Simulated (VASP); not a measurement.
# LaSc2I (R-3m) in VASP: single point with PBE

Aim: the single point of LaSc2I with PBE.

All numbers are computed with VASP 6.6.1; they aren't measurements. Logs are shortened: lines on timing, memory, paths and dates and some standing lists are left out, and cuts for length are marked.

### Step 1. The cell of the first run

Symmetry: R-3m, No. 166, trigonal system. Conventional cell: a = 3.636 Å, b = 3.636 Å, c = 30.149 Å, α = 90.00°, β = 90.00°, γ = 120.00°. Within 4.5 Å of La (site symmetry -3m) lie 6 Sc at 3.43 Å and 6 La at 3.64 Å. Sc (site symmetry 3m) has 3 I at 3.12 Å and 3 La at 3.43 Å and 6 Sc at 3.64 Å within 4.1 Å. Within 4.1 Å of I (site symmetry -3m) lie 6 Sc at 3.12 Å and 6 I at 3.64 Å.

### Step 2. Single point, PBE

INCAR reads:

```
SYSTEM = LaSc2I
PREC = Accurate
ENCUT = 520
EDIFF = 1E-6
ISMEAR = 0
SIGMA = 0.2
LREAL = .FALSE.
LASPH = .TRUE.
NELM = 60
ALGO = Normal
ISIF = 2
LWAVE = .FALSE.
LCHARG = .FALSE.
GGA = PE
NBANDS = 50
```

KPOINTS reads:

```
Automatic mesh
0
G
  6 4 6
  0 0 0
```

POSCAR reads:

```
LaSc2I
1.0
   -3.6362300350      0.0000000000      0.0000000000
    0.0000000000      6.2981351686      0.0000000000
    1.8181150175     -1.0496891948    -10.0498285751
La Sc I
2 4 2
Direct
    0.2500000000      0.7500000000      0.5000000000
    0.7500000000      0.2500000000      0.5000000000
    0.6147773992      0.8715924664      0.2295547984
    0.1147773992      0.3715924664      0.2295547984
    0.8852226008      0.6284075336      0.7704452016
    0.3852226008      0.1284075336      0.7704452016
    0.5000000000      0.5000000000      0.0000000000
    0.0000000000      0.0000000000      0.0000000000
```

Potentials or basis: VASP PAW PBE potentials, release 64 (La, Sc_sv, I).

Started as:

```console
cat potpaw_PBE.64/La/POTCAR potpaw_PBE.64/Sc_sv/POTCAR potpaw_PBE.64/I/POTCAR > POTCAR
mpirun -np 1 vasp_std > vasp.out
```

OUTCAR:

```text
SYSTEM = LaSc2I
   PREC = Accurate
   ENCUT = 520
   EDIFF = 1E-6
   ISMEAR = 0
   LREAL = .FALSE.
   LASPH = .TRUE.
   NELM = 60
   ISIF = 2
   GGA = PE

 ion  position               nearest neighbor table
   1  0.250  0.750  0.500-   4 3.43   6 3.43   5 3.43   5 3.43   3 3.43   3 3.43   2 3.64   2 3.64
                             2 3.64   2 3.64
   2  0.750  0.250  0.500-   3 3.43   5 3.43   4 3.43   6 3.43   6 3.43   4 3.43   1 3.64   1 3.64
                             1 3.64   1 3.64
   3  0.615  0.872  0.230-   7 3.12   8 3.12   8 3.12   2 3.43   1 3.43   1 3.43
   4  0.115  0.372  0.230-   8 3.12   7 3.12   7 3.12   1 3.43   2 3.43   2 3.43
   5  0.885  0.628  0.770-   8 3.12   7 3.12   7 3.12   2 3.43   1 3.43   1 3.43
   6  0.385  0.128  0.770-   7 3.12   8 3.12   8 3.12   1 3.43   2 3.43   2 3.43
   7  0.500  0.500  0.000-   3 3.12   6 3.12   4 3.12   5 3.12   4 3.12   5 3.12
   8  0.000  0.000  0.000-   4 3.12   5 3.12   3 3.12   3 3.12   6 3.12   6 3.12

  LATTYP: Found a base centered monoclinic cell.
 ALAT       =    20.2089981735
 B/A-ratio  =     0.1799312368
 C/A-ratio  =     0.3116500439
 COS(beta)  =    -0.1038833480

  Lattice vectors:

 A1 = (   1.8181150175,  -1.0496891948, -10.0498285751)
 A2 = (  -1.8181150175,  -1.0496891948, -10.0498285751)
 A3 = (   0.0000000000,   6.2981351686,   0.0000000000)

Analysis of symmetry for initial positions (statically):
=====================================================================
 Subroutine PRICEL returns following result:

  LATTYP: Found a trigonal (rhomboedric) cell.
 ALAT       =    10.2667640477
 COS(alpha) =     0.9372800734

  Lattice vectors:

 A1 = (   0.0000000000,   2.0993783895, -10.0498285751)
 A2 = (   1.8181150175,  -1.0496891948, -10.0498285751)
 A3 = (  -1.8181150175,  -1.0496891948, -10.0498285751)

   2 primitive cells build up your supercell.

 Routine SETGRP: Setting up the symmetry group for a
 base centered monoclinic supercell.

 Subroutine GETGRP returns: Found  4 space group operations
 (whereof  4 operations were pure point group operations)
 out of a pool of  4 trial point group operations.

The static configuration has the point symmetry C_2h.

Analysis of symmetry for dynamics (positions and initial velocities):
=====================================================================
 Subroutine PRICEL returns following result:

  LATTYP: Found a trigonal (rhomboedric) cell.
 ALAT       =    10.2667640477
 COS(alpha) =     0.9372800734

  Lattice vectors:

 A1 = (   0.0000000000,   2.0993783895, -10.0498285751)
 A2 = (   1.8181150175,  -1.0496891948, -10.0498285751)
 A3 = (  -1.8181150175,  -1.0496891948, -10.0498285751)

   2 primitive cells build up your supercell.

 Routine SETGRP: Setting up the symmetry group for a
 base centered monoclinic supercell.

 Subroutine GETGRP returns: Found  4 space group operations
 (whereof  4 operations were pure point group operations)
 out of a pool of  4 trial point group operations.

The dynamic configuration has the point symmetry C_2h.

 Subroutine INISYM returns: Found  4 space group operations
 (whereof  4 operations are pure point group operations),
 and found     2 'primitive' translations

----------------------------------------------------------------------------------------

                                     Primitive cell

  volume of cell :     115.0779

  direct lattice vectors                    reciprocal lattice vectors
     0.000000000  2.099378389-10.049828575     0.000000000  0.317554315 -0.033168062
     1.818115018 -1.049689195-10.049828575     0.275010104 -0.158777158 -0.033168062
    -1.818115017 -1.049689195-10.049828575    -0.275010104 -0.158777158 -0.033168062

  length of vectors
    10.266764048 10.266764048 10.266764048     0.319281793  0.319281793  0.319281793

  position of ions in fractional coordinates (direct lattice)
     0.500000000  0.500000000  0.500000000
     0.743184933  0.743184933  0.743184933
     0.256815067  0.256815067  0.256815067
     0.000000000  1.000000000  0.000000000

  ion indices of the primitive-cell ions
   primitive index   ion index
                 1           1
                 2           3
                 3           5
                 4           7

----------------------------------------------------------------------------------------

 KPOINTS: Automatic mesh

Automatic generation of k-mesh.
 Grid dimensions read from file:
 generate k-points for:    6    4    6

 Generating k-lattice:

  Cartesian coordinates                     Fractional coordinates (reciprocal lattice)
    -0.045835017  0.000000000 -0.008292015     0.166666667  0.000000000  0.000000000
     0.000000000  0.039694289 -0.004146008     0.000000000  0.250000000  0.000000000
     0.000000000  0.000000000 -0.016584031     0.000000000  0.000000000  0.166666667

  Length of vectors
     0.046579033  0.039910224  0.016584031

  Shift w.r.t. Gamma in fractional coordinates (k-lattice)
     0.000000000  0.000000000  0.000000000

 Subroutine IBZKPT returns following result:
 ===========================================

 Found     47 irreducible k-points:

 Following reciprocal coordinates:
            Coordinates               Weight
  0.000000  0.000000  0.000000      1.000000
  0.166667  0.000000 -0.000000      4.000000
  0.333333  0.000000 -0.000000      4.000000
  0.500000  0.000000  0.000000      2.000000
  0.000000  0.250000 -0.000000      2.000000
  0.166667  0.250000 -0.000000      4.000000
[... 16 lines left out ...]
  0.500000  0.250000  0.166667      4.000000
 -0.333333  0.250000  0.166667      4.000000
 [... further k-points ...]
   k-points           NKPTS =     47   k-points in BZ     NKDIM =     47   number of bands    NBANDS=     50
   number of dos      NEDOS =    301   number of ions     NIONS =      8
   total plane-waves  NPLWV = 107520
   dimension x,y,z NGX =    28 NGY =   48 NGZ =   80
   dimension x,y,z NGXF=    56 NGYF=   96 NGZF=  160
   ions per type =               2   4   2
   NGX,Y,Z   is equivalent  to a cutoff of  12.80, 12.67, 12.95 a.u.
   NGXF,Y,Z  is equivalent  to a cutoff of  25.60, 25.34, 25.91 a.u.
 SYSTEM =  LaSc2I
   PREC   = accura    normal or accurate (medium, high low for compatibility)
   ISTART =      0    job   : 0-new  1-cont  2-samecut
   ICHARG =      2    charge: 1-file 2-atom 10-const
   ISPIN  =      1    spin polarized calculation?
   LNONCOLLINEAR =      F non collinear calculations
   LSORBIT =      F    spin-orbit coupling
   LASPH  =      T    aspherical Exc in radial PAW
   ENCUT  =  520.0 eV  38.22 Ry    6.18 a.u.   6.76 11.71 19.09*2*pi/ulx,y,z
   NELM   =     60;   NELMIN=  2; NELMDL= -5     # of ELM steps
   EDIFF  = 0.1E-05   stopping-criterion for ELM
   LREAL  =      F    real-space projection
[... 7 lines left out ...]
   TEBEG  =    0.0;   TEEND  =   0.0 temperature during run
   PSTRESS=    0.0 pullay stress
   NELECT =      80.0000    total number of electrons
   NUPDOWN=      -1.0000    fix difference up-down
   EMIN   =  10.00;   EMAX   =-10.00  energy-range for DOS
   EFERMI =   0.00;   METHOD = LEGACY
   ISMEAR =     0;   SIGMA  =   0.20  broadening in eV -4-tet -1-fermi 0-gaus
   EFERMI_NEDOS =   21; number of points for ismear=-14 and -15
   IALGO  =     38    algorithm
   IMIX   =      4    mixing-type and parameters
     AMIX     =   0.40;   BMIX     =  1.00
     AMIX_MAG =   1.60;   BMIX_MAG =  1.00
  volume/ion in A,a.u.               =      28.77       194.15
  Fermi-wavevector in a.u.,A,eV,Ry     =   1.151059  2.175186 18.026853  1.324936
  Thomas-Fermi vector in A             =   2.287719
   LORBIT       =      0    0 simple, 1 ext, 2 COOP (PROOUT), +10 PAW based schemes
   GGA     = PE    functional components
   LHFCALC =     F    Hartree Fock is set to
   AEXX    =    0.0000 exact exchange contribution
   IVDW    =     0    specifies the selected vdW correction
   LEPSILON=     F    determine dielectric tensor
   LRPA    =     F    only Hartree local field effects (RPA)
 non-spin polarized calculation
 Gauss-broadening in eV      SIGMA  =   0.20
  energy-cutoff  :      520.00
  volume of cell :      230.16
 maximum number of plane-waves:      6247
   NGX = 13   NGY = 23   NGZ = 39

 number of electron      80.0000001 magnetization

 Free energy of the ion-electron system (eV)
  ---------------------------------------------------
  ext. energy  EPLUGINS =         0.00000000
  ---------------------------------------------------
  free energy    TOTEN  =       -39.71778391 eV

  energy without entropy =      -39.54859804  energy(sigma->0) =      -39.63319097

 E-fermi :   6.5625     XC(G=0):  -9.7834

 val. band max:        6.5622527925   @ k =   0.3333   0.0000   0.3333
 cond. band min:       6.5690604809   @ k =   0.1667   0.2500  -0.0000
 fundamental gap:      0.0068076884
 Fermi energy:         6.5624971026

 k-point     1 :       0.0000    0.0000    0.0000
  band No.  band energies     occupation
      1     -43.5807      2.00000
      2     -43.5806      2.00000
      3     -43.5711      2.00000
      4     -43.5711      2.00000
      5     -25.8780      2.00000
      6     -25.6906      2.00000
[... 42 lines left out ...]
     49       7.8069      0.00000
     50       7.8325      0.00000

 k-point     2 :       0.1667    0.0000   -0.0000
  band No.  band energies     occupation
      1     -43.5789      2.00000
      2     -43.5788      2.00000
      3     -43.5705      2.00000
      4     -43.5705      2.00000
      5     -25.8429      2.00000
      6     -25.6795      2.00000
[... 42 lines left out ...]
     49       7.8007      0.00000
     50       7.9709      0.00000

 k-point     3 :       0.3333    0.0000   -0.0000
  band No.  band energies     occupation
      1     -43.5747      2.00000
      2     -43.5746      2.00000
      3     -43.5699      2.00000
      4     -43.5699      2.00000
      5     -25.7623      2.00000
      6     -25.6666      2.00000
[... 1102 lines left out ...]
     49       7.8127      0.00000
     50       8.0382      0.00000

 k-point    24 :      -0.3333    0.2500    0.1667
  band No.  band energies     occupation
      1     -43.5740      2.00000
      2     -43.5739      2.00000
      3     -43.5706      2.00000
      4     -43.5706      2.00000
      5     -25.7484      2.00000
      6     -25.6808      2.00000
[... 42 lines left out ...]
     49       7.9225      0.00000
     50       8.0053      0.00000

 [... further k-points ...]
[... 5 lines left out ...]
  --------------------------------------------------------------------------------------
  -------------------------------------------------------------------------------------
  Total        0.3232891      0.4387318      0.1006043      0.0000000     -0.1006953      0.0000000
  in kB        2.2505036      3.0541316      0.7003340      0.0000000     -0.7009675      0.0000000
  external PRESSURE =       2.0016564 kB  Pullay stress =       0.0000000 kB

 VOLUME and BASIS-vectors are now :
 -----------------------------------------------------------------------------
  energy-cutoff  :      520.00
  volume of cell :      230.16
      direct lattice vectors                 reciprocal lattice vectors
    -3.636230035  0.000000000  0.000000000    -0.275010104  0.000000000 -0.049752092
     0.000000000  6.298135169  0.000000000     0.000000000  0.158777158 -0.016584031
     1.818115018 -1.049689195-10.049828575     0.000000000  0.000000000 -0.099504185

 POSITION                                       TOTAL-FORCE (eV/Angst)
 -----------------------------------------------------------------------------------
      0.00000      4.19876     -5.02491        -0.000000     -0.000000     -0.000000
     -1.81812      1.04969     -5.02491         0.000000     -0.000000     -0.000000
     -1.81812      5.24845     -2.30699         0.000000     -0.004921     -0.002516
      0.00000      2.09938     -2.30699         0.000000     -0.004921     -0.002516
     -1.81812      3.14907     -7.74284         0.000000      0.004921      0.002516
      0.00000     -0.00000     -7.74284        -0.000000      0.004921      0.002516
     -1.81812      3.14907      0.00000         0.000000     -0.000000     -0.000000
      0.00000      0.00000      0.00000         0.000000     -0.000000     -0.000000
 -----------------------------------------------------------------------------------
    total drift:                               -0.000000      0.000000      0.000000

  FREE ENERGIE OF THE ION-ELECTRON SYSTEM (eV)
  ---------------------------------------------------
  free  energy   TOTEN  =       -39.7177839080 eV

  energy  without entropy=      -39.5485980395  energy(sigma->0) =      -39.63319097
```

Run time: 22 min. Hardware: 1 thread of Intel Xeon Platinum 8259CL at 2.50GHz (Skylake/Cascade Lake), shared host; peak memory 0.65 GiB.

What came out:

```
Free energy            : -39.7178 eV
Pressure               : 0.2 GPa
Largest force          : 0.006 eV/Å
Band gap on the k mesh : zero (bands 40 and 41 overlap by 0.74 eV)
```

Forces on the atoms (eV/Å):
```
La   0.000  0.000  0.000
La   0.000  0.000  0.000
Sc   0.000 -0.005 -0.003
Sc   0.000 -0.005 -0.003
Sc   0.000  0.005  0.003
Sc   0.000  0.005  0.003
I    0.000  0.000  0.000
I    0.000  0.000  0.000
```

Stress tensor (GPa, compression positive):
```
 0.23  0.00  0.00
 0.00  0.31 -0.07
 0.00 -0.07  0.07
```

Caveat: spin-orbit coupling is left out, which moves the levels of the heavy elements.
